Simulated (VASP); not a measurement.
# KF (P6_3/mmc) in VASP: single point with PBE-based screened hybrid with 20 % exact exchange

Aim: the single point of KF with PBE-based screened hybrid with 20 % exact exchange.

Everything below comes from runs of VASP 6.6.1. Logs are shortened: lines on timing, memory, paths and dates and some standing lists are left out, and cuts for length are marked.

## Step 1: The cell of the first run

It takes space group P6_3/mmc (No. 194, hexagonal). The conventional cell has a = 4.485 Å, b = 4.485 Å, c = 5.271 Å, α = 90.00°, β = 90.00°, γ = 120.00°. K (site symmetry -6m2) has 5 F at 2.59 to 2.64 Å within 3.4 Å. Within 3.4 Å of F (site symmetry -6m2) lie 5 K at 2.59 to 2.64 Å.

## Step 2: Single point, PBE-based screened hybrid with 20 % exact exchange

POSCAR reads:

```
KF
1.0
    4.4850022171      0.0000000000      0.0000000000
   -2.2425011086      3.8841258561      0.0000000000
    0.0000000000      0.0000000000      5.2712956397
K F
2 2
Direct
    0.3333333333      0.6666666667     -0.0625000000
    0.6666666667      0.3333333333      0.4375000000
    0.3333333333      0.6666666667      0.4375000000
    0.6666666667      0.3333333333      0.9375000000
```

INCAR.step1 reads:

```
PREC     = Accurate       # precision mode
ENCUT    = 520            # plane-wave cutoff, eV
EDIFF    = 1E-5           # SCF threshold, eV
ISMEAR   = 0              # smearing method
SIGMA    = 0.01           # smearing width, eV
LREAL    = F              # projectors in reciprocal space
LASPH    = T              # aspherical terms in the spheres
NELM     = 120            # most SCF steps
ALGO     = Normal         # electronic algorithm
ISIF     = 2              # what is computed and relaxed
LWAVE    = T              # write WAVECAR
LCHARG   = F              # write CHGCAR
GGA      = PE             # functional
NBANDS   = 24             # bands
GGA_COMPAT= F
```

INCAR.step2 reads:

```
PREC     = Accurate       # precision mode
ENCUT    = 520            # plane-wave cutoff, eV
EDIFF    = 1E-6           # SCF threshold, eV
ISMEAR   = 0              # smearing method
SIGMA    = 0.01           # smearing width, eV
LREAL    = F              # projectors in reciprocal space
LASPH    = T              # aspherical terms in the spheres
NELM     = 120            # most SCF steps
ALGO     = Normal         # electronic algorithm
ISIF     = 2              # what is computed and relaxed
LWAVE    = F              # write WAVECAR
LCHARG   = F              # write CHGCAR
GGA      = PE             # functional
LHFCALC  = T              # exact exchange
AEXX     = 0.2            # exact-exchange fraction
HFSCREEN = 0.1            # screening, 1/A
PRECFOCK = Normal       
ISTART   = 1            
NBANDS   = 24             # bands
GGA_COMPAT= F
```

KPOINTS reads:

```
regular mesh
0
Gamma
  6 6 2
```

Potentials or basis: VASP PAW PBE potentials, release 64 (K_sv, F).

Started as:

```bash
$ cat potpaw_PBE.64/K_sv/POTCAR potpaw_PBE.64/F/POTCAR > POTCAR
$ cp INCAR.step1 INCAR
$ mpirun -np 1 vasp_std > vasp.out
$ cp INCAR.step2 INCAR
$ mpirun -np 1 vasp_std > vasp.out
```

OUTCAR:

```text
PREC = Accurate
   ENCUT = 520
   EDIFF = 1E-6
   ISMEAR = 0
   LREAL = F
   LASPH = T
   NELM = 120
   ISIF = 2
   GGA = PE
   LHFCALC = T
   AEXX = 0.2
   HFSCREEN = 0.1
   PRECFOCK = Normal
   ISTART = 1

 ion  position               nearest neighbor table
   1  0.333  0.667  0.938-   4 2.59   4 2.59   4 2.59   3 2.64   3 2.64   2 3.69   2 3.69   2 3.69
                             2 3.69   2 3.69   2 3.69
   2  0.667  0.333  0.438-   3 2.59   3 2.59   3 2.59   4 2.64   4 2.64   1 3.69   1 3.69   1 3.69
                             1 3.69   1 3.69   1 3.69
   3  0.333  0.667  0.438-   2 2.59   2 2.59   2 2.59   1 2.64   1 2.64
   4  0.667  0.333  0.938-   1 2.59   1 2.59   1 2.59   2 2.64   2 2.64

  LATTYP: Found a hexagonal cell.
 ALAT       =     4.4850022171
 C/A-ratio  =     1.1753161726

  Lattice vectors:

 A1 = (   4.4850022171,   0.0000000000,   0.0000000000)
 A2 = (  -2.2425011086,   3.8841258561,   0.0000000000)
 A3 = (   0.0000000000,   0.0000000000,   5.2712956397)

Analysis of symmetry for initial positions (statically):
=====================================================================
 Subroutine PRICEL returns:
 Original cell was already a primitive cell.

 Routine SETGRP: Setting up the symmetry group for a
 hexagonal supercell.

 Subroutine GETGRP returns: Found 24 space group operations
 (whereof  6 operations were pure point group operations)
 out of a pool of 24 trial point group operations.

The static configuration has the point symmetry C_3v.
 The point group associated with its full space group is D_6h.

Analysis of symmetry for dynamics (positions and initial velocities):
=====================================================================
 Subroutine PRICEL returns:
 Original cell was already a primitive cell.

 Routine SETGRP: Setting up the symmetry group for a
 hexagonal supercell.

 Subroutine GETGRP returns: Found 24 space group operations
 (whereof  6 operations were pure point group operations)
 out of a pool of 24 trial point group operations.

The dynamic configuration has the point symmetry C_3v.
 The point group associated with its full space group is D_6h.

 Subroutine INISYM returns: Found 24 space group operations
 (whereof  6 operations are pure point group operations),
 and found     1 'primitive' translations

----------------------------------------------------------------------------------------

                                     Primitive cell

  volume of cell :      91.8276

  direct lattice vectors                    reciprocal lattice vectors
     4.485002217  0.000000000  0.000000000     0.222965330  0.128729093  0.000000000
    -2.242501109  3.884125856  0.000000000     0.000000000  0.257458187  0.000000000
     0.000000000  0.000000000  5.271295640     0.000000000  0.000000000  0.189706681

  length of vectors
     4.485002217  4.485002217  5.271295640     0.257458187  0.257458187  0.189706681

  position of ions in fractional coordinates (direct lattice)
     0.333333333  0.666666667  0.937500000
     0.666666667  0.333333333  0.437500000
     0.333333333  0.666666667  0.437500000
     0.666666667  0.333333333  0.937500000

  ion indices of the primitive-cell ions
   primitive index   ion index
                 1           1
                 2           2
                 3           3
                 4           4

----------------------------------------------------------------------------------------

 KPOINTS: regular mesh

Automatic generation of k-mesh.
 Grid dimensions read from file:
 generate k-points for:    6    6    2

 Generating k-lattice:

  Cartesian coordinates                     Fractional coordinates (reciprocal lattice)
     0.037160888  0.021454849  0.000000000     0.166666667  0.000000000  0.000000000
     0.000000000  0.042909698  0.000000000     0.000000000  0.166666667  0.000000000
     0.000000000  0.000000000  0.094853340     0.000000000  0.000000000  0.500000000

  Length of vectors
     0.042909698  0.042909698  0.094853340

  Shift w.r.t. Gamma in fractional coordinates (k-lattice)
     0.000000000  0.000000000  0.000000000

 Subroutine IBZKPT returns following result:
 ===========================================

 Found     14 irreducible k-points:

 Following reciprocal coordinates:
            Coordinates               Weight
  0.000000  0.000000  0.000000      1.000000
  0.166667 -0.000000  0.000000      6.000000
  0.333333 -0.000000  0.000000      6.000000
  0.500000  0.000000  0.000000      3.000000
  0.166667  0.166667  0.000000      6.000000
  0.333333  0.166667  0.000000     12.000000
  0.333333  0.333333  0.000000      2.000000
  0.000000  0.000000  0.500000      1.000000
  0.166667 -0.000000  0.500000      6.000000
  0.333333 -0.000000  0.500000      6.000000
  0.500000  0.000000  0.500000      3.000000
  0.166667  0.166667  0.500000      6.000000
  0.333333  0.166667  0.500000     12.000000
  0.333333  0.333333  0.500000      2.000000
   k-points           NKPTS =     14   k-points in BZ     NKDIM =     72   number of bands    NBANDS=     24
   number of dos      NEDOS =    301   number of ions     NIONS =      4
   total plane-waves  NPLWV =  51840
   dimension x,y,z NGX =    36 NGY =   36 NGZ =   40
   dimension x,y,z NGXF=    72 NGYF=   72 NGZF=   80
   ions per type =               2   2
   NGX,Y,Z   is equivalent  to a cutoff of  13.34, 13.34, 12.62 a.u.
   NGXF,Y,Z  is equivalent  to a cutoff of  26.69, 26.69, 25.23 a.u.
 SYSTEM =  unknown system
   PREC   = accura    normal or accurate (medium, high low for compatibility)
   ISTART =      1    job   : 0-new  1-cont  2-samecut
   ICHARG =      0    charge: 1-file 2-atom 10-const
   ISPIN  =      1    spin polarized calculation?
   LNONCOLLINEAR =      F non collinear calculations
   LSORBIT =      F    spin-orbit coupling
   LASPH  =      T    aspherical Exc in radial PAW
   ENCUT  =  520.0 eV  38.22 Ry    6.18 a.u.   8.34  8.34  9.80*2*pi/ulx,y,z
   NELM   =    120;   NELMIN=  2; NELMDL=  0     # of ELM steps
   EDIFF  = 0.1E-05   stopping-criterion for ELM
   LREAL  =      F    real-space projection
   EDIFFG = 0.1E-04   stopping-criterion for IOM
   NSW    =      0    number of steps for IOM
   IBRION =     -1    ionic relax: 0-MD 1-quasi-New 2-CG
   NFREE  =      0    steps in history (QN), initial steepest desc. (CG)
   ISIF   =      2    stress and relaxation
   ISYM   =      3    0-nonsym 1-usesym 2-fastsym
   POTIM  = 0.5000    time-step for ionic-motion
   TEBEG  =    0.0;   TEEND  =   0.0 temperature during run
   PSTRESS=    0.0 pullay stress
   NELECT =      32.0000    total number of electrons
   NUPDOWN=      -1.0000    fix difference up-down
   EMIN   =  10.00;   EMAX   =-10.00  energy-range for DOS
   EFERMI =   0.00;   METHOD = LEGACY
   ISMEAR =     0;   SIGMA  =   0.01  broadening in eV -4-tet -1-fermi 0-gaus
   EFERMI_NEDOS =   21; number of points for ismear=-14 and -15
   IALGO  =     38    algorithm
   IMIX   =      1    mixing-type and parameters
     AMIX     =   0.40;   BMIX     =  1.00
     AMIX_MAG =   1.60;   BMIX_MAG =  1.00
  volume/ion in A,a.u.               =      22.96       154.92
  Fermi-wavevector in a.u.,A,eV,Ry     =   1.152039  2.177037 18.057558  1.327193
  Thomas-Fermi vector in A             =   2.288692
   LORBIT       =      0    0 simple, 1 ext, 2 COOP (PROOUT), +10 PAW based schemes
   GGA     = PE    functional components
   LHFCALC =     T    Hartree Fock is set to
   PRECFOCK=normal    Normal, Fast or Accurate (Low or Medium for compatibility)
   ENCUT4O =  -1.0   cutoff for four orbital integrals eV
   NKREDX  =     1    reduce k-point grid by
   NKREDY  =     1    reduce k-point grid by
   NKREDZ  =     1    reduce k-point grid by
   AEXX    =    0.2000 exact exchange contribution
   HFSCREEN=    0.1000 screening length (either q_TF or 0.3 A-1)
   HFSCREENC=   0.1000 screening length for correlation (either q_TF or 0.3 A-1)
   ENCUTFOCK=  -1.0 apply spherical cutoff to Coloumb kernel
   IVDW    =     0    specifies the selected vdW correction
   LEPSILON=     F    determine dielectric tensor
   LRPA    =     F    only Hartree local field effects (RPA)
 non-spin polarized calculation
 Gauss-broadening in eV      SIGMA  =   0.01
  energy-cutoff  :      520.00
  volume of cell :       91.83
 maximum number of plane-waves:      2494
 NGX is ok and might be reduce to    36

 number of electron      32.0000011 magnetization

 Free energy of the ion-electron system (eV)
  ---------------------------------------------------
  ext. energy  EPLUGINS =         0.00000000
  ---------------------------------------------------
  free energy    TOTEN  =       -19.48779352 eV

  energy without entropy =      -19.48779352  energy(sigma->0) =      -19.48779352

 E-fermi :  -4.5998     XC(G=0):  -6.2434

 val. band max:       -4.7378242832   @ k =   0.0000   0.0000   0.0000
 cond. band min:       2.4380804197   @ k =   0.0000   0.0000   0.0000
 fundamental gap:      7.1759047028
 Fermi energy:        -4.5998089769

 k-point     1 :       0.0000    0.0000    0.0000
  band No.  band energies     occupation
      1     -32.1553      2.00000
      2     -32.0358      2.00000
      3     -24.6672      2.00000
      4     -24.6411      2.00000
      5     -14.8597      2.00000
      6     -14.6245      2.00000
[... 16 lines left out ...]
     23       8.3203      0.00000
     24       9.4528      0.00000

 k-point     2 :       0.1667   -0.0000    0.0000
  band No.  band energies     occupation
      1     -32.1442      2.00000
      2     -32.0387      2.00000
      3     -24.6794      2.00000
      4     -24.6560      2.00000
      5     -14.8254      2.00000
      6     -14.6478      2.00000
[... 16 lines left out ...]
     23       8.4782      0.00000
     24       9.6829      0.00000
[... 295 lines left out ...]
     23       9.0585      0.00000
     24       9.0585      0.00000

 k-point    14 :       0.3333    0.3333    0.5000
  band No.  band energies     occupation
      1     -32.0733      2.00000
      2     -32.0733      2.00000
      3     -24.7452      2.00000
      4     -24.7452      2.00000
      5     -14.6261      2.00000
      6     -14.6261      2.00000
[... 16 lines left out ...]
     23       9.0133      0.00000
     24       9.0133      0.00000

------------------------ aborting loop because EDIFF is reached ----------------------------------------

  FORCE on cell =-STRESS in cart. coord.  units (eV):
  Direction    XX          YY          ZZ          XY          YZ          ZX
  --------------------------------------------------------------------------------------
  -------------------------------------------------------------------------------------
  Total        0.4164833      0.4164833      0.6491670     -0.0000000      0.0000000      0.0000000
  in kB        7.2666596      7.2666596     11.3264475     -0.0000000      0.0000000      0.0000000
  external PRESSURE =       8.6199222 kB  Pullay stress =       0.0000000 kB

 VOLUME and BASIS-vectors are now :
 -----------------------------------------------------------------------------
  energy-cutoff  :      520.00
  volume of cell :       91.83
      direct lattice vectors                 reciprocal lattice vectors
     4.485002217  0.000000000  0.000000000     0.222965330  0.128729093  0.000000000
    -2.242501109  3.884125856  0.000000000     0.000000000  0.257458187  0.000000000
     0.000000000  0.000000000  5.271295640     0.000000000  0.000000000  0.189706681

 POSITION                                       TOTAL-FORCE (eV/Angst)
 -----------------------------------------------------------------------------------
     -0.00000      2.58942      4.94184         0.000000      0.000000      0.000000
      2.24250      1.29471      2.30619         0.000000     -0.000000      0.000000
     -0.00000      2.58942      2.30619         0.000000     -0.000000     -0.000000
      2.24250      1.29471      4.94184        -0.000000      0.000000     -0.000000
 -----------------------------------------------------------------------------------
    total drift:                                0.000002      0.000000     -0.000003

  FREE ENERGIE OF THE ION-ELECTRON SYSTEM (eV)
  ---------------------------------------------------
  free  energy   TOTEN  =       -19.4877935150 eV

  energy  without entropy=      -19.4877935150  energy(sigma->0) =      -19.48779352
```

It took 1.8 h on 1 thread of Intel Xeon Platinum 8375C at 2.90GHz (Ice Lake), shared host; peak memory 0.35 GiB.

What came out:

| Item | Value |
| --- | --- |
| Free energy | -19.4878 eV |
| Pressure | 0.9 GPa |
| Band gap on the k mesh | 7.18 eV |

Stress tensor (GPa, compression positive):
```
0.73 0.00 0.00
0.00 0.73 0.00
0.00 0.00 1.13
```

Caveat: the k points lie up to 0.60 Å⁻¹ apart; the structure was generated, so it needn't be the stable form of KF; the PAW data sets were made with another functional, which shifts forces and pressure a little. A k mesh can miss the band edges.
